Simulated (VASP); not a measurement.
# CrFeO2 (P6_3/mmc) in VASP: a series of runs, part 2 of 2

VASP 6.6.1.

## 3. Single point, r2SCAN

The input, POSCAR:

```
CrFeO2
1.0
    1.3625246117      2.3599618541      0.0000000000
   -1.3625246117      2.3599618541      0.0000000000
    0.0000000000      0.0000000000     11.8046707684
Cr O Fe
2 4 2
Direct
    0.3333333333      0.3333333333      0.2500000000
    0.6666666667      0.6666666667      0.7500000000
    0.3333333333      0.3333333333      0.0940585195
    0.6666666667      0.6666666667      0.5940585195
    0.3333333333      0.3333333333      0.4059414805
    0.6666666667      0.6666666667      0.9059414805
    0.0000000000      0.0000000000      0.0000000000
    0.0000000000      0.0000000000      0.5000000000
```

The input, INCAR.step1:

```
SYSTEM = CrFeO2
PREC     = Accurate       ! precision mode
ENCUT    = 520            ! plane-wave cutoff, eV
ISMEAR   = -1             ! smearing method
SIGMA    = 0.1            ! smearing width, eV
LREAL    = .False.        ! projectors in reciprocal space
LASPH    = .True.         ! aspherical terms in the spheres
NELM     = 100            ! most SCF steps
NBANDS   = 42             ! bands
GGA      = PE             ! functional
ALGO     = Normal         ! electronic algorithm
EDIFF    = 1E-4           ! SCF threshold, eV
LWAVE    = .True.         ! write WAVECAR
LCHARG   = .False.        ! write CHGCAR
```

The input, INCAR.step2:

```
SYSTEM = CrFeO2
PREC     = Accurate       ! precision mode
ENCUT    = 520            ! plane-wave cutoff, eV
EDIFF    = 1E-7           ! SCF threshold, eV
ISMEAR   = -1             ! smearing method
SIGMA    = 0.1            ! smearing width, eV
LREAL    = .False.        ! projectors in reciprocal space
LASPH    = .True.         ! aspherical terms in the spheres
NELM     = 100            ! most SCF steps
ALGO     = Normal         ! electronic algorithm
ISIF     = 2              ! what is computed and relaxed
LWAVE    = .False.        ! write WAVECAR
LCHARG   = .False.        ! write CHGCAR
METAGGA  = R2SCAN         ! meta-GGA
LMIXTAU  = .True.       
NBANDS   = 42             ! bands
ISTART   = 1
```

The input, KPOINTS:

```
regular mesh
0
Gamma
  7 7 2
  0 0 0
```

Potentials or basis: VASP PAW PBE potentials, release 64 (Cr_pv, O, Fe).

Command:

```console
cat potpaw_PBE.64/Cr_pv/POTCAR potpaw_PBE.64/O/POTCAR potpaw_PBE.64/Fe/POTCAR > POTCAR
cp INCAR.step1 INCAR
mpirun -np 1 vasp_std > vasp.out
cp INCAR.step2 INCAR
mpirun -np 1 vasp_std > vasp.out
```

OUTCAR:

```text
SYSTEM = CrFeO2
   PREC = Accurate
   ENCUT = 520
   EDIFF = 1E-7
   ISMEAR = -1
   LREAL = .False.
   LASPH = .True.
   NELM = 100
   ISIF = 2
   METAGGA = R2SCAN
   ISTART = 1

 ion  position               nearest neighbor table
   1  0.333  0.333  0.250-   3 1.84   5 1.84
   2  0.667  0.667  0.750-   4 1.84   6 1.84
   3  0.333  0.333  0.094-   1 1.84   7 1.93   7 1.93   7 1.93
   4  0.667  0.667  0.594-   2 1.84   8 1.93   8 1.93   8 1.93
   5  0.333  0.333  0.406-   1 1.84   8 1.93   8 1.93   8 1.93
   6  0.667  0.667  0.906-   2 1.84   7 1.93   7 1.93   7 1.93
   7  0.000  0.000  0.000-   3 1.93   6 1.93   6 1.93   6 1.93   3 1.93   3 1.93
   8  0.000  0.000  0.500-   4 1.93   5 1.93   4 1.93   4 1.93   5 1.93   5 1.93

  LATTYP: Found a hexagonal cell.
 ALAT       =     2.7250492235
 C/A-ratio  =     4.3319110227

  Lattice vectors:

 A1 = (   1.3625246117,  -2.3599618541,   0.0000000000)
 A2 = (   1.3625246117,   2.3599618541,   0.0000000000)
 A3 = (   0.0000000000,   0.0000000000,  11.8046707684)

Analysis of symmetry for initial positions (statically):
=====================================================================
 Subroutine PRICEL returns:
 Original cell was already a primitive cell.

 Routine SETGRP: Setting up the symmetry group for a
 hexagonal supercell.

 Subroutine GETGRP returns: Found 24 space group operations
 (whereof 12 operations were pure point group operations)
 out of a pool of 24 trial point group operations.

The static configuration has the point symmetry D_3d.
 The point group associated with its full space group is D_6h.

Analysis of symmetry for dynamics (positions and initial velocities):
=====================================================================
 Subroutine PRICEL returns:
 Original cell was already a primitive cell.

 Routine SETGRP: Setting up the symmetry group for a
[... 132 lines left out ...]
  Fermi-wavevector in a.u.,A,eV,Ry     =   1.546525  2.922509 32.541613  2.391741
  Thomas-Fermi vector in A             =   2.651749
   LORBIT       =      0    0 simple, 1 ext, 2 COOP (PROOUT), +10 PAW based schemes
   METAGGA = R2SCAN    functional components
   LHFCALC =     F    Hartree Fock is set to
   AEXX    =    0.0000 exact exchange contribution
   IVDW    =     0    specifies the selected vdW correction
   LEPSILON=     F    determine dielectric tensor
   LRPA    =     F    only Hartree local field effects (RPA)
 non-spin polarized calculation
  energy-cutoff  :      520.00
  volume of cell :       75.92
 maximum number of plane-waves:      2069
   NGX = 11   NGY = 11   NGZ = 43

 number of electron      64.0000027 magnetization

 Free energy of the ion-electron system (eV)
  ---------------------------------------------------
  ext. energy  EPLUGINS =         0.00000000
  ---------------------------------------------------
  free energy    TOTEN  =       -89.43711105 eV

  energy without entropy =      -89.16099882  energy(sigma->0) =      -89.29905494

 E-fermi :   7.1269     XC(G=0): -13.4595

 val. band max:        7.0421244774   @ k =  -0.4286   0.1429   0.0000
 cond. band min:       7.1491049178   @ k =  -0.4286   0.2857   0.0000
 fundamental gap:      0.1069804404
 Fermi energy:         7.1268807423

 k-point     1 :       0.0000    0.0000    0.0000
  band No.  band energies     occupation
      1     -38.3794      2.00000
      2     -38.3792      2.00000
      3     -37.4967      2.00000
      4     -37.4967      2.00000
      5     -37.4966      2.00000
      6     -37.4966      2.00000
[... 709 lines left out ...]
     41       9.9040      0.00000
     42       9.9040      0.00000

------------------------ aborting loop because EDIFF is reached ----------------------------------------

  FORCE on cell =-STRESS in cart. coord.  units (eV):
  Direction    XX          YY          ZZ          XY          YZ          ZX
  --------------------------------------------------------------------------------------
  -------------------------------------------------------------------------------------
  Total        0.9668727      0.9668727      0.9367264      0.0000000      0.0000000      0.0000000
  in kB       20.4054733     20.4054734     19.7692465      0.0000000      0.0000000      0.0000000
  external PRESSURE =      20.1933977 kB  Pullay stress =       0.0000000 kB

 VOLUME and BASIS-vectors are now :
 -----------------------------------------------------------------------------
  energy-cutoff  :      520.00
  volume of cell :       75.92
      direct lattice vectors                 reciprocal lattice vectors
     1.362524612  2.359961854  0.000000000     0.366965848  0.211867831  0.000000000
    -1.362524612  2.359961854  0.000000000    -0.366965848  0.211867831  0.000000000
     0.000000000  0.000000000 11.804670768     0.000000000  0.000000000  0.084712231

 POSITION                                       TOTAL-FORCE (eV/Angst)
 -----------------------------------------------------------------------------------
      0.00000      1.57331      2.95117        -0.000000      0.000000     -0.000000
      0.00000      3.14662      8.85350        -0.000000     -0.000000      0.000000
      0.00000      1.57331      1.11033         0.000000      0.000000      0.167330
      0.00000      3.14662      7.01267         0.000000     -0.000000      0.167330
      0.00000      1.57331      4.79201         0.000000      0.000000     -0.167330
      0.00000      3.14662     10.69434         0.000000     -0.000000     -0.167330
      0.00000      0.00000      0.00000         0.000000     -0.000000      0.000000
      0.00000      0.00000      5.90234         0.000000     -0.000000      0.000000
 -----------------------------------------------------------------------------------
    total drift:                               -0.000000     -0.000000     -0.000000

  FREE ENERGIE OF THE ION-ELECTRON SYSTEM (eV)
  ---------------------------------------------------
  free  energy   TOTEN  =       -89.4371110511 eV

  energy  without entropy=      -89.1609988235  energy(sigma->0) =      -89.29905494
```

OSZICAR.step1:

```text
N       E                     dE             d eps       ncg     rms          rms(c)
DAV:   1     0.812385089419E+03    0.81239E+03   -0.33007E+04  1400   0.187E+03
DAV:   2     0.498332424700E+02   -0.76255E+03   -0.71740E+03  1366   0.509E+02
DAV:   3    -0.668211568111E+02   -0.11665E+03   -0.10869E+03  1622   0.200E+02
DAV:   4    -0.748411037022E+02   -0.80199E+01   -0.73275E+01  1834   0.498E+01
[... 11 lines left out ...]
DAV:  16    -0.616730260519E+02    0.88979E-02   -0.37125E-03  2016   0.439E-01    0.272E+00
DAV:  17    -0.616607023891E+02    0.12324E-01   -0.57955E-03  1950   0.657E-01    0.171E+00
DAV:  18    -0.616520991751E+02    0.86032E-02   -0.11709E-02  2016   0.937E-01    0.415E-01
DAV:  19    -0.616516140082E+02    0.48517E-03   -0.14915E-03  2054   0.273E-01    0.114E-01
DAV:  20    -0.616516143316E+02   -0.32337E-06   -0.34433E-05   690   0.453E-02
   1 F= -.61651614E+02 E0= -.61444283E+02  d E =-.414663E+00
```

Run time: 4.3 min. Hardware: 1 thread of Intel Xeon 6975P-C (Granite Rapids), shared host; peak memory 0.21 GiB.

What came out:

```
Free energy            : -89.4371 eV
Pressure               : 2.0 GPa
Largest force          : 0.167 eV/Å
Band gap on the k mesh : zero (bands 32 and 33 overlap by 0.63 eV)
```

Forces in eV/Å, atoms in the order of the input:
```
Cr   0.000  0.000  0.000
Cr   0.000  0.000  0.000
O    0.000  0.000  0.167
O    0.000  0.000  0.167
O    0.000  0.000 -0.167
O    0.000  0.000 -0.167
Fe   0.000  0.000  0.000
Fe   0.000  0.000  0.000
```

Levels at points of the mesh, in eV from the Fermi level:
```csv
k point,band 30,band 31,band 32,band 33,band 34,band 35
"(0.00, 0.00, 0.00)",-0.75,-0.33,-0.33,-0.32,-0.32,0.47
"(0.00, 0.00, 0.50)",-0.95,-0.32,-0.32,-0.32,-0.32,0.83
```

Caveat: the k points lie up to 0.38 Å⁻¹ apart, too coarse for converged energies and pressures of a metal; the PAW data sets were made with another functional, which shifts forces and pressure a little; the run has no spin polarisation; semilocal functionals often make such compounds metallic where correlation or magnetic order opens a gap, which also shifts bond lengths. Spin polarisation is off, so any magnetic state and its effect on volume and gap are missing.

## 4. Single point, r2SCAN

The input, POSCAR:

```
CrFeO2
1.0
    1.3625141727      2.3599437731      0.0000000000
   -1.3625141727      2.3599437731      0.0000000000
    0.0000000000      0.0000000000     11.7954203113
Cr O Fe
2 4 2
Direct
    0.3333333333      0.3333333333      0.2500000000
    0.6666666667      0.6666666667      0.7500000000
    0.3333333333      0.3333333333      0.0942552314
    0.6666666667      0.6666666667      0.5942552314
    0.3333333333      0.3333333333      0.4057447686
    0.6666666667      0.6666666667      0.9057447686
    0.0000000000      0.0000000000      0.0000000000
    0.0000000000      0.0000000000      0.5000000000
```

The input, INCAR.step1:

```
SYSTEM = CrFeO2
ALGO     = Normal         ! electronic algorithm
EDIFF    = 1E-4           ! SCF threshold, eV
ENCUT    = 520            ! plane-wave cutoff, eV
GGA      = PE             ! functional
ISMEAR   = 1              ! smearing method
LASPH    = .TRUE.         ! aspherical terms in the spheres
LCHARG   = .FALSE.        ! write CHGCAR
LREAL    = .FALSE.        ! projectors in reciprocal space
LWAVE    = .TRUE.         ! write WAVECAR
NBANDS   = 42             ! bands
NELM     = 100            ! most SCF steps
PREC     = Accurate       ! precision mode
SIGMA    = 0.005          ! smearing width, eV
```

The input, INCAR.step2:

```
SYSTEM = CrFeO2
ALGO     = Normal         ! electronic algorithm
EDIFF    = 1E-7           ! SCF threshold, eV
ENCUT    = 520            ! plane-wave cutoff, eV
ISIF     = 2              ! what is computed and relaxed
ISMEAR   = 1              ! smearing method
ISTART   = 1            
LASPH    = .TRUE.         ! aspherical terms in the spheres
LCHARG   = .FALSE.        ! write CHGCAR
LMIXTAU  = .TRUE.       
LREAL    = .FALSE.        ! projectors in reciprocal space
LWAVE    = .FALSE.        ! write WAVECAR
METAGGA  = R2SCAN         ! meta-GGA
NBANDS   = 42             ! bands
NELM     = 100            ! most SCF steps
PREC     = Accurate       ! precision mode
SIGMA    = 0.005          ! smearing width, eV
```

The input, KPOINTS:

```
k-points
0
G
  7 7 2
  0 0 0
```

Command:

```console
cat potpaw_PBE.64/Cr_pv/POTCAR potpaw_PBE.64/O/POTCAR potpaw_PBE.64/Fe/POTCAR > POTCAR
cp INCAR.step1 INCAR
mpirun -np 1 vasp_std > vasp.out
cp INCAR.step2 INCAR
mpirun -np 1 vasp_std > vasp.out
```

Run time: 8.1 min. Hardware: 1 thread of Intel Xeon 6975P-C (Granite Rapids), shared host; peak memory 0.21 GiB.

The run converged. Its results:

```yaml
Free_energy: -89.3127 eV
Pressure: 2.0 GPa
Largest_force: 0.186 eV/Å
Band_gap_on_the_k_mesh: zero (bands 32 and 33 overlap by 0.62 eV)
```

Forces on the atoms (eV/Å):
```
Cr   0.000  0.000  0.000
Cr   0.000  0.000  0.000
O    0.000  0.000  0.186
O    0.000  0.000  0.186
O    0.000  0.000 -0.186
O    0.000  0.000 -0.186
Fe   0.000  0.000  0.000
Fe   0.000  0.000  0.000
```

Stress tensor (GPa, compression positive):
```
2.09 0.00 0.00
0.00 2.09 0.00
0.00 0.00 1.94
```

Levels at points of the mesh, in eV from the Fermi level:
```tsv
k point	band 28	band 29	band 30	band 31	band 32	band 33	band 34	band 35	band 36	band 37
(0.00, 0.00, 0.00)	-1.27	-1.26	-0.78	-0.36	-0.36	-0.35	-0.35	0.43	0.43	1.27
(0.00, 0.00, 0.50)	-1.28	-0.98	-0.98	-0.35	-0.35	-0.35	-0.35	0.79	0.79	0.79
```

Caveat: the k points lie up to 0.38 Å⁻¹ apart, too coarse for converged energies and pressures of a metal; the PAW data sets were made with another functional, which shifts forces and pressure a little; the run has no spin polarisation; semilocal functionals often make such compounds metallic where correlation or magnetic order opens a gap, which also shifts bond lengths. Spin polarisation is off, so any magnetic state and its effect on volume and gap are missing.
